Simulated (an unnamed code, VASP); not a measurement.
## One calculation of Au, two programs

```
Au
1.0
     0.00000    2.02383    2.02383
     2.02383    0.00000    2.02383
     2.02383    2.02383    0.00000
Au
1
Direct
  0.00000 0.00000 0.00000
```

Alike in both runs: functional LDA; k mesh 14 × 14 × 14; occupations gaussian, width 0.1 eV; no spin polarisation.

The unnamed code relaxed the structure, and its values are those at the end. VASP's run is a single point on that final structure, the one shown.

|  | VASP | unnamed code |
| --- | --- | --- |
| version | VASP 6.6.1 | unnamed code |
| potentials or method | VASP PAW LDA potentials, release 64 (Au), cutoff 500 eV | scalar-relativistic, plane waves, PAW |
| valence electrons in the cell | 11 | 19 |

The unnamed code gave:

| Quantity | Value |
| --- | --- |
| gap on the k mesh at the Fermi level (eV) | none |
| pressure (GPa) | 0.0 |

**Question.** Which values does VASP return?

**Answer.** gap on the k mesh at the Fermi level (eV): none; pressure (GPa): 0.5.

LDA's correlation is that of Perdew and Zunger in VASP and of Perdew and Wang (1992) in the unnamed code. A gap of «none» marks a metal or a gap that the smearing closes. VASP's potentials hold 11 valence electrons a cell and the unnamed code's 19, so a difference there can come from the potentials and not from the codes.

Spin-orbit coupling is off throughout.

Cost of the runs:

- unnamed code: 9.4 s of wall time on 4 threads of an Intel Xeon at 2.6 GHz (Ice Lake), started by `dft run input.yaml --threads 4 --pin off --max-ram 6144MiB --backend cpu --events-out ev --progress --plain --runs-dir out`.

Each time is that of a single run on a shared host, so it is rough. The unnamed code's time covers its whole relaxation, of 5 steps. The unnamed code was a development build.
